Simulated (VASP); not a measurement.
# Ga4As3P (P-4m2) in VASP: notebook, part 2 of 2

VASP 6.6.1. Earlier steps stand in the parts before.

### Step 3. Single point, PBE

This run uses another cell than the first one, of 22.92 Å³/atom.

INCAR reads:

```
SYSTEM = Ga4As3P
PREC = Accurate
ENCUT = 520
EDIFF = 1E-7
ISMEAR = 0
SIGMA = 0.1
LREAL = .FALSE.
LASPH = .TRUE.
NELM = 80
ALGO = Normal
ISIF = 2
LWAVE = .FALSE.
LCHARG = .FALSE.
GGA = PE
NBANDS = 46
```

KPOINTS reads:

```
regular mesh
0
G
  4 4 2
  0 0 0
```

POSCAR reads:

```
Ga4As3P
1.0
    4.0357087188      0.0000000000      0.0000000000
    0.0000000000      4.0357087188      0.0000000000
    0.0000000000      0.0000000000     11.2582632700
Ga P As
4 1 3
Direct
    0.5000000000      0.0000000000      0.8813723377
    0.0000000000      0.5000000000      0.1186276623
    0.5000000000      0.0000000000      0.3728356446
    0.0000000000      0.5000000000      0.6271643554
    0.0000000000      0.0000000000      0.0000000000
    0.5000000000      0.5000000000      0.2458193648
    0.0000000000      0.0000000000      0.5000000000
    0.5000000000      0.5000000000      0.7541806352
```

Potentials or basis: VASP PAW PBE potentials, release 64 (Ga_d, P, As).

Command:

```sh
> cat potpaw_PBE.64/Ga_d/POTCAR potpaw_PBE.64/P/POTCAR potpaw_PBE.64/As/POTCAR > POTCAR
> mpirun -np 1 vasp_std > vasp.out
```

OUTCAR:

```text
SYSTEM = Ga4As3P
   PREC = Accurate
   ENCUT = 520
   EDIFF = 1E-7
   ISMEAR = 0
   LREAL = .FALSE.
   LASPH = .TRUE.
   NELM = 80
   ISIF = 2
   GGA = PE

 ion  position               nearest neighbor table
   1  0.500  0.000  0.881-   5 2.42   5 2.42   8 2.47   8 2.47
   2  0.000  0.500  0.119-   5 2.42   5 2.42   6 2.47   6 2.47
   3  0.500  0.000  0.373-   6 2.47   6 2.47   7 2.47   7 2.47
   4  0.000  0.500  0.627-   8 2.47   8 2.47   7 2.47   7 2.47
   5  0.000  0.000  0.000-   1 2.42   2 2.42   2 2.42   1 2.42
   6  0.500  0.500  0.246-   3 2.47   3 2.47   2 2.47   2 2.47
   7  0.000  0.000  0.500-   3 2.47   4 2.47   4 2.47   3 2.47
   8  0.500  0.500  0.754-   4 2.47   4 2.47   1 2.47   1 2.47

  LATTYP: Found a simple tetragonal cell.
 ALAT       =     4.0357087188
 C/A-ratio  =     2.7896620035

  Lattice vectors:

 A1 = (   4.0357087188,   0.0000000000,   0.0000000000)
 A2 = (   0.0000000000,   4.0357087188,   0.0000000000)
 A3 = (   0.0000000000,   0.0000000000,  11.2582632700)

Analysis of symmetry for initial positions (statically):
=====================================================================
 Subroutine PRICEL returns:
 Original cell was already a primitive cell.

 Routine SETGRP: Setting up the symmetry group for a
 simple tetragonal supercell.

 Subroutine GETGRP returns: Found  8 space group operations
 (whereof  8 operations were pure point group operations)
 out of a pool of 16 trial point group operations.

The static configuration has the point symmetry D_2d.

Analysis of symmetry for dynamics (positions and initial velocities):
=====================================================================
 Subroutine PRICEL returns:
 Original cell was already a primitive cell.

 Routine SETGRP: Setting up the symmetry group for a
 simple tetragonal supercell.

 Subroutine GETGRP returns: Found  8 space group operations
 (whereof  8 operations were pure point group operations)
 out of a pool of 16 trial point group operations.

The dynamic configuration has the point symmetry D_2d.

 Subroutine INISYM returns: Found  8 space group operations
 (whereof  8 operations are pure point group operations),
 and found     1 'primitive' translations

----------------------------------------------------------------------------------------

                                     Primitive cell

  volume of cell :     183.3627

  direct lattice vectors                    reciprocal lattice vectors
     4.035708719  0.000000000  0.000000000     0.247787952  0.000000000  0.000000000
     0.000000000  4.035708719  0.000000000     0.000000000  0.247787952  0.000000000
     0.000000000  0.000000000 11.258263270     0.000000000  0.000000000  0.088823647

  length of vectors
     4.035708719  4.035708719 11.258263270     0.247787952  0.247787952  0.088823647

  position of ions in fractional coordinates (direct lattice)
     0.500000000  0.000000000  0.881372338
     0.000000000  0.500000000  0.118627662
     0.500000000  0.000000000  0.372835645
     0.000000000  0.500000000  0.627164355
     0.000000000  0.000000000  0.000000000
     0.500000000  0.500000000  0.245819365
     0.000000000  0.000000000  0.500000000
     0.500000000  0.500000000  0.754180635

[... 46 lines left out ...]
  0.250000  0.000000  0.500000      4.000000
  0.500000  0.000000  0.500000      2.000000
  0.250000  0.250000  0.500000      4.000000
  0.500000  0.250000  0.500000      4.000000
  0.500000  0.500000  0.500000      1.000000
   k-points           NKPTS =     12   k-points in BZ     NKDIM =     12   number of bands    NBANDS=     46
   number of dos      NEDOS =    301   number of ions     NIONS =      8
   total plane-waves  NPLWV =  75600
   dimension x,y,z NGX =    30 NGY =   30 NGZ =   84
   dimension x,y,z NGXF=    60 NGYF=   60 NGZF=  168
   ions per type =               4   1   3
   NGX,Y,Z   is equivalent  to a cutoff of  12.36, 12.36, 12.40 a.u.
   NGXF,Y,Z  is equivalent  to a cutoff of  24.72, 24.72, 24.81 a.u.
 SYSTEM =  Ga4As3P
   PREC   = accura    normal or accurate (medium, high low for compatibility)
   ISTART =      0    job   : 0-new  1-cont  2-samecut
   ICHARG =      2    charge: 1-file 2-atom 10-const
   ISPIN  =      1    spin polarized calculation?
   LNONCOLLINEAR =      F non collinear calculations
   LSORBIT =      F    spin-orbit coupling
   LASPH  =      T    aspherical Exc in radial PAW
   ENCUT  =  520.0 eV  38.22 Ry    6.18 a.u.   7.50  7.50 20.93*2*pi/ulx,y,z
   NELM   =     80;   NELMIN=  2; NELMDL= -5     # of ELM steps
   EDIFF  = 0.1E-06   stopping-criterion for ELM
   LREAL  =      F    real-space projection
   EDIFFG = 0.1E-05   stopping-criterion for IOM
   NSW    =      0    number of steps for IOM
   IBRION =     -1    ionic relax: 0-MD 1-quasi-New 2-CG
   NFREE  =      0    steps in history (QN), initial steepest desc. (CG)
   ISIF   =      2    stress and relaxation
   ISYM   =      2    0-nonsym 1-usesym 2-fastsym
   POTIM  = 0.5000    time-step for ionic-motion
   TEBEG  =    0.0;   TEEND  =   0.0 temperature during run
   PSTRESS=    0.0 pullay stress
   NELECT =      72.0000    total number of electrons
   NUPDOWN=      -1.0000    fix difference up-down
   EMIN   =  10.00;   EMAX   =-10.00  energy-range for DOS
   EFERMI =   0.00;   METHOD = LEGACY
   ISMEAR =     0;   SIGMA  =   0.10  broadening in eV -4-tet -1-fermi 0-gaus
   EFERMI_NEDOS =   21; number of points for ismear=-14 and -15
   IALGO  =     38    algorithm
   IMIX   =      4    mixing-type and parameters
     AMIX     =   0.40;   BMIX     =  1.00
     AMIX_MAG =   1.60;   BMIX_MAG =  1.00
  volume/ion in A,a.u.               =      22.92       154.67
  Fermi-wavevector in a.u.,A,eV,Ry     =   1.198805  2.265414 19.553397  1.437134
  Thomas-Fermi vector in A             =   2.334685
   LORBIT       =      0    0 simple, 1 ext, 2 COOP (PROOUT), +10 PAW based schemes
   GGA     = PE    functional components
   LHFCALC =     F    Hartree Fock is set to
   AEXX    =    0.0000 exact exchange contribution
   IVDW    =     0    specifies the selected vdW correction
   LEPSILON=     F    determine dielectric tensor
   LRPA    =     F    only Hartree local field effects (RPA)
 non-spin polarized calculation
 Gauss-broadening in eV      SIGMA  =   0.10
  energy-cutoff  :      520.00
  volume of cell :      183.36
 maximum number of plane-waves:      4969
   NGX = 15   NGY = 15   NGZ = 41

 number of electron      72.0000047 magnetization

 Free energy of the ion-electron system (eV)
  ---------------------------------------------------
  ext. energy  EPLUGINS =         0.00000000
  ---------------------------------------------------
  free energy    TOTEN  =       -33.67077439 eV

  energy without entropy =      -33.67075751  energy(sigma->0) =      -33.67076595

 E-fermi :   4.0021     XC(G=0):  -9.4541

 val. band max:        3.7664513997   @ k =   0.0000   0.0000   0.0000
 cond. band min:       4.2337202309   @ k =   0.0000   0.0000   0.0000
 fundamental gap:      0.4672688312
 Fermi energy:         4.0021356473

 k-point     1 :       0.0000    0.0000    0.0000
  band No.  band energies     occupation
      1     -11.0690      2.00000
      2     -11.0240      2.00000
      3     -11.0198      2.00000
      4     -10.9850      2.00000
      5     -10.9850      2.00000
      6     -10.9654      2.00000
[... 577 lines left out ...]
     45      11.7254      0.00000
     46      11.8908      0.00000

------------------------ aborting loop because EDIFF is reached ----------------------------------------

  FORCE on cell =-STRESS in cart. coord.  units (eV):
  Direction    XX          YY          ZZ          XY          YZ          ZX
  --------------------------------------------------------------------------------------
  -------------------------------------------------------------------------------------
  Total        0.3616467      0.3616467      0.2273259      0.0000000      0.0000000      0.0000000
  in kB        3.1599784      3.1599784      1.9863162      0.0000000      0.0000000      0.0000000
  external PRESSURE =       2.7687576 kB  Pullay stress =       0.0000000 kB

 VOLUME and BASIS-vectors are now :
 -----------------------------------------------------------------------------
  energy-cutoff  :      520.00
  volume of cell :      183.36
      direct lattice vectors                 reciprocal lattice vectors
     4.035708719  0.000000000  0.000000000     0.247787952  0.000000000  0.000000000
     0.000000000  4.035708719  0.000000000     0.000000000  0.247787952  0.000000000
     0.000000000  0.000000000 11.258263270     0.000000000  0.000000000  0.088823647

 POSITION                                       TOTAL-FORCE (eV/Angst)
 -----------------------------------------------------------------------------------
      2.01785      0.00000      9.92272         0.000000     -0.000000      0.052997
      0.00000      2.01785      1.33554         0.000000     -0.000000     -0.052997
      2.01785      0.00000      4.19748         0.000000     -0.000000     -0.005209
      0.00000      2.01785      7.06078         0.000000     -0.000000      0.005209
      0.00000      0.00000      0.00000         0.000000     -0.000000      0.000000
      2.01785      2.01785      2.76750         0.000000      0.000000     -0.014536
      0.00000      0.00000      5.62913        -0.000000     -0.000000      0.000000
      2.01785      2.01785      8.49076         0.000000     -0.000000      0.014536
 -----------------------------------------------------------------------------------
    total drift:                                0.000000      0.000000      0.000000

  FREE ENERGIE OF THE ION-ELECTRON SYSTEM (eV)
  ---------------------------------------------------
  free  energy   TOTEN  =       -33.6707743892 eV

  energy  without entropy=      -33.6707575067  energy(sigma->0) =      -33.67076595
```

It took 2.2 min on 1 thread of Intel Xeon Platinum 8259CL at 2.50GHz (Skylake/Cascade Lake), shared host; peak memory 0.3 GiB.

Results:

```yaml
Free_energy: -33.6708 eV
Pressure: 0.3 GPa
Largest_force: 0.053 eV/Å
Band_gap_on_the_k_mesh: 0.47 eV
```

Forces on the atoms (eV/Å):
```
Ga   0.000  0.000  0.053
Ga   0.000  0.000 -0.053
Ga   0.000  0.000 -0.005
Ga   0.000  0.000  0.005
P    0.000  0.000  0.000
As   0.000  0.000 -0.015
As   0.000  0.000  0.000
As   0.000  0.000  0.015
```

Caveat: semilocal functionals underestimate gaps, and a narrow one can read as zero.

### Step 4. Relaxation of cell and atoms, PBE

INCAR reads:

```
ALGO = Normal
EDIFF = 1E-7
EDIFFG = -0.04
ENCUT = 600
GGA = PE
IBRION = 2
ISIF = 3
ISMEAR = 0
LASPH = True
LCHARG = False
LREAL = False
LWAVE = False
NELM = 100
NSW = 90
PREC = Accurate
SIGMA = 0.1
```

KPOINTS reads:

```
k-points
0
Gamma
  4 4 2
```

POSCAR reads:

```
Ga4As3P
1.0
    3.8849205900      0.0000000000      0.0000000000
    0.0000000000      3.8849205900      0.0000000000
    0.0000000000      0.0000000000     10.9882147800
Ga P As
4 1 3
Direct
    0.5000000000      0.0000000000      0.8750000000
    0.0000000000      0.5000000000      0.1250000000
    0.5000000000      0.0000000000      0.3750000000
    0.0000000000      0.5000000000      0.6250000000
    0.0000000000      0.0000000000      0.0000000000
    0.5000000000      0.5000000000      0.2500000000
    0.0000000000      0.0000000000      0.5000000000
    0.5000000000      0.5000000000      0.7500000000
```

Potentials or basis: VASP PAW PBE potentials, release 64 (Ga_d, P, As).

Command:

```sh
> cat potpaw_PBE.64/Ga_d/POTCAR potpaw_PBE.64/P/POTCAR potpaw_PBE.64/As/POTCAR > POTCAR
> mpirun -np 1 vasp_std > vasp.out
```

OUTCAR:

```text
EDIFF = 1E-7
   EDIFFG = -0.04
   ENCUT = 600
   GGA = PE
   IBRION = 2
   ISIF = 3
   ISMEAR = 0
   LASPH = True
   LREAL = False
   NELM = 100
   NSW = 90
   PREC = Accurate

 ion  position               nearest neighbor table
   1  0.500  0.000  0.875-   5 2.38   8 2.38   8 2.38   5 2.38
   2  0.000  0.500  0.125-   5 2.38   6 2.38   5 2.38   6 2.38
   3  0.500  0.000  0.375-   6 2.38   7 2.38   6 2.38   7 2.38
   4  0.000  0.500  0.625-   7 2.38   8 2.38   7 2.38   8 2.38
   5  0.000  0.000  0.000-   1 2.38   2 2.38   2 2.38   1 2.38
   6  0.500  0.500  0.250-   2 2.38   3 2.38   3 2.38   2 2.38
   7  0.000  0.000  0.500-   3 2.38   4 2.38   4 2.38   3 2.38
   8  0.500  0.500  0.750-   1 2.38   4 2.38   1 2.38   4 2.38

  LATTYP: Found a simple tetragonal cell.
 ALAT       =     3.8849205900
 C/A-ratio  =     2.8284271262

  Lattice vectors:

 A1 = (   3.8849205900,   0.0000000000,   0.0000000000)
 A2 = (   0.0000000000,   3.8849205900,   0.0000000000)
 A3 = (   0.0000000000,   0.0000000000,  10.9882147800)
[... 182 lines left out ...]
 fundamental gap:      1.2922473308
 Fermi energy:         5.2073926838

 k-point     1 :       0.0000    0.0000    0.0000
  band No.  band energies     occupation
      1     -10.3555      2.00000
      2     -10.2915      2.00000
      3     -10.2204      2.00000
      4     -10.2202      2.00000
      5     -10.2202      2.00000
      6     -10.1877      2.00000
[... 834 lines left out ...]
--------------------------------------- Ionic step        8  -------------------------------------------

 number of electron      72.0000057 magnetization

 Free energy of the ion-electron system (eV)
  ---------------------------------------------------
  ext. energy  EPLUGINS =         0.00000000
  ---------------------------------------------------
  free energy    TOTEN  =       -33.66910330 eV

  energy without entropy =      -33.66906721  energy(sigma->0) =      -33.66908526

 E-fermi :   3.9664     XC(G=0):  -9.4409

 val. band max:        3.7497845805   @ k =   0.0000   0.0000   0.0000
 cond. band min:       4.1808503078   @ k =   0.0000   0.0000   0.0000
 fundamental gap:      0.4310657273
 Fermi energy:         3.9664368968

 k-point     1 :       0.0000    0.0000    0.0000
  band No.  band energies     occupation
      1     -11.0954      2.00000
      2     -11.0490      2.00000
      3     -11.0393      2.00000
      4     -11.0142      2.00000
      5     -11.0142      2.00000
      6     -10.9867      2.00000
[... 576 lines left out ...]
  FREE ENERGIE OF THE ION-ELECTRON SYSTEM (eV)
  ---------------------------------------------------
  free  energy   TOTEN  =       -33.6691033011 eV

  energy  without entropy=      -33.6690672092  energy(sigma->0) =      -33.66908526

 reached required accuracy - stopping structural energy minimisation
```

Run time: 10 min. Hardware: 1 thread of Intel Xeon Platinum 8259CL at 2.50GHz (Skylake/Cascade Lake), shared host; peak memory 0.35 GiB.

What came out:

| Item | Value |
| --- | --- |
| Free energy | -33.6691 eV |
| Relaxed volume | 22.99 Å³/atom |
| Relaxed cell | a = 4.044 Å, b = 4.044 Å, c = 11.244 Å, α = 90.00°, β = 90.00°, γ = 90.00° |
| Space group after relaxing (to 0.1 Å) | P-4m2 (No. 115) |
| Energy gained by relaxing | 65.5 meV/atom |
| Ionic steps | 8 |
| Pressure after relaxing | 0.1 GPa |
| Largest force after relaxing | 0.013 eV/Å |
| Band gap on the k mesh | 0.43 eV |

Forces in eV/Å, atoms in the order of the input:
```
Ga   0.000  0.000  0.010
Ga   0.000  0.000 -0.010
Ga   0.000  0.000  0.013
Ga   0.000  0.000 -0.013
P    0.000  0.000  0.000
As   0.000  0.000 -0.006
As   0.000  0.000  0.000
As   0.000  0.000  0.006
```

Step by step:
| step | energy change (eV) | largest force (eV/Å) | pressure (GPa) | volume (Å³) |
| --- | --- | --- | --- | --- |
| 1 | 0.0000 | 0.8501 | 8.78 | 165.84 |
| 2 | -0.3996 | 0.2073 | -2.93 | 194.62 |
| 3 | -0.4944 | 0.3263 | -0.18 | 184.83 |
| 4 | -0.5072 | 0.1834 | -0.10 | 184.52 |
| 5 | -0.5169 | 0.1684 | 0.07 | 183.94 |
| 6 | -0.5218 | 0.0907 | -0.01 | 184.15 |
| 7 | -0.5233 | 0.0569 | -0.08 | 184.35 |
| 8 | -0.5239 | 0.0133 | 0.07 | 183.92 |

Final structure:
```xyz
8
Lattice="4.0445 0.0000 0.0000 0.0000 4.0445 0.0000 0.0000 0.0000 11.2437" Properties=species:S:1:pos:R:3 pbc="T T T"
Ga    2.0222    4.0445    9.9158
Ga    0.0000    2.0222    1.3279
Ga    2.0222    0.0000    4.1879
Ga    0.0000    2.0222    7.0558
P     0.0000    0.0000   11.2437
As    2.0222    2.0222    2.7585
As    0.0000    0.0000    5.6218
As    2.0222    2.0222    8.4852
```

Levels at points of the mesh, in eV from the valence-band top:
| k point | band 34 | band 35 | band 36 | band 37 | band 38 | band 39 |
| --- | --- | --- | --- | --- | --- | --- |
| (0.00, 0.00, 0.00) | -0.06 | -0.06 | 0.00 | 0.43 | 1.41 | 1.46 |
| (0.50, 0.00, 0.00) | -1.07 | -1.05 | -1.05 | 0.96 | 0.97 | 2.47 |
| (0.50, 0.50, 0.00) | -2.53 | -2.53 | -2.49 | 1.45 | 1.69 | 1.72 |
| (0.00, 0.00, 0.50) | -0.78 | -0.58 | -0.58 | 1.27 | 1.44 | 2.10 |
| (0.50, 0.00, 0.50) | -1.11 | -1.08 | -1.07 | 1.83 | 2.03 | 2.04 |
| (0.50, 0.50, 0.50) | -2.95 | -2.86 | -2.84 | 2.48 | 2.62 | 2.68 |

Caveat: semilocal functionals underestimate gaps, and a narrow one can read as zero.

### Step 5. The runs side by side

| task | cell | cutoff (eV) | gap on the mesh (eV) | pressure (GPa) | largest force (eV/Å) |
| --- | --- | --- | --- | --- | --- |
| single point | a = 3.885, b = 3.885, c = 10.988 Å, 8 atoms, atomic positions A | 520 | 1.29 | 8.8 | 0.85 |
| single point | a = 4.036, b = 4.036, c = 11.258 Å, 8 atoms, atomic positions B | 520 | 0.47 | 0.3 | 0.05 |
| relaxation of cell and atoms | relaxed from a = 3.885, b = 3.885, c = 10.988 Å, 8 atoms, atomic positions A | 600 | 0.43 | 0.1 | 0.01 |

Alike in all rows: level PBE; potentials or basis VASP PAW PBE potentials, release 64 (Ga_d, P, As); no spin polarisation; k mesh 4 × 4 × 2; smearing gaussian 0.1 eV.

Caveats: semilocal functionals underestimate gaps, and a narrow one can read as zero (at least some runs); the cell stands under pressure (at least some runs).

Total energies depend on the potentials used, so only differences within one code and one set of settings carry meaning.
